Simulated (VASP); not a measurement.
A run of VASP 6.6.1:

File INCAR:

```
  ALGO = Normal
  EDIFF = 1E-7
  EDIFFG = -0.01
  ENCUT = 600
  GGA = PE
  GGA_COMPAT = False
  IBRION = 2
  ISIF = 3
  ISMEAR = 0
  KPAR = 4
  LASPH = True
  LCHARG = False
  LREAL = False
  LWAVE = False
  NELM = 120
  NELMIN = 4
  NSW = 100
  PREC = Accurate
  SIGMA = 0.02
```

File KPOINTS:

```
k-points
0
Gamma
  6 6 6
```

POSCAR

```
Mg2Zn3Te5
1.0
    2.2265782000      1.2855155000     18.3038002000
   -2.2265782000      1.2855155000     18.3038002000
    0.0000000000     -2.5710310000     18.3038002000
Mg Zn Te
2 3 5
Direct
    0.3979450000      0.3979450000      0.3979450000
    0.8015040000      0.8015040000      0.8015040000
    0.9975460000      0.9975460000      0.9975460000
    0.2024120000      0.2024120000      0.2024120000
    0.6000090000      0.6000090000      0.6000090000
    0.3465840000      0.3465840000      0.3465840000
    0.7502830000      0.7502830000      0.7502830000
    0.1536370000      0.1536370000      0.1536370000
    0.5512410000      0.5512410000      0.5512410000
    0.9488390000      0.9488390000      0.9488390000
```

Potentials or basis: VASP PAW PBE potentials, release 64 (Mg, Zn, Te).

Launch:

```console
$ cat potpaw_PBE.64/Mg/POTCAR potpaw_PBE.64/Zn/POTCAR potpaw_PBE.64/Te/POTCAR > POTCAR
$ mpirun -np 4 vasp_std > vasp.out
```

Hardware: 4 MPI ranks on Intel(R) Xeon(R) Platinum 8488C (Sapphire Rapids) (shared host).

How long does it take, and how much memory?

It took 49 min on 4 MPI ranks on Intel(R) Xeon(R) Platinum 8488C (Sapphire Rapids), on a shared host, peak memory 5.2 GiB a rank. Counts: scf iterations 17, k points 32, ion steps 1.
